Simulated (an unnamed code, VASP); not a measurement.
W: VASP beside the unnamed code

```
CELL_PARAMETERS angstrom
2.75600 0.00000 0.00000
-1.37800 2.38677 0.00000
0.00000 0.00000 9.72062
ATOMIC_POSITIONS crystal
W 0.00000 0.00000 0.00000
W 0.00000 0.00000 0.50000
W 0.33333 0.66667 0.25000
W 0.66667 0.33333 0.75000
```

Alike in both runs: task single point; functional revPBE; k mesh 15 × 15 × 4; occupations fermi-dirac, width 0.1 eV; no spin polarisation.

```csv
,VASP,unnamed code
version,VASP 6.6.1,unnamed code
potentials or method,"VASP PAW PBE potentials, release 64 (W_sv)","plane waves (420 eV) with PAW, scalar-relativistic"
plane-wave cutoff (eV),520,420
valence electrons in the cell,56,56
```

|  | VASP | unnamed code | unnamed code less VASP |
| --- | --- | --- | --- |
| pressure (GPa) | 12.8 | 12.2 | -0.61 |
| traceless stress, the component that is largest in VASP (GPa) | -1.97 | -1.86 | +0.104 |

VASP's potentials were made for PBE, not for revPBE.

Neither program's run includes spin-orbit coupling.

Cost of the runs:

|  | VASP | unnamed code |
| --- | --- | --- |
| wall time | not given | 4.1 s |
| run on | 1 core | 2 threads |
| processor | Intel Xeon 6975P-C (Granite Rapids) | Arm Neoverse V2 |
| launch command | `mpirun -np 1 vasp_std > vasp.out` | not recorded |

Each run was timed once on a host shared with other jobs, which can slow it. A time includes anything else that the run computed. The unnamed code was a development build.
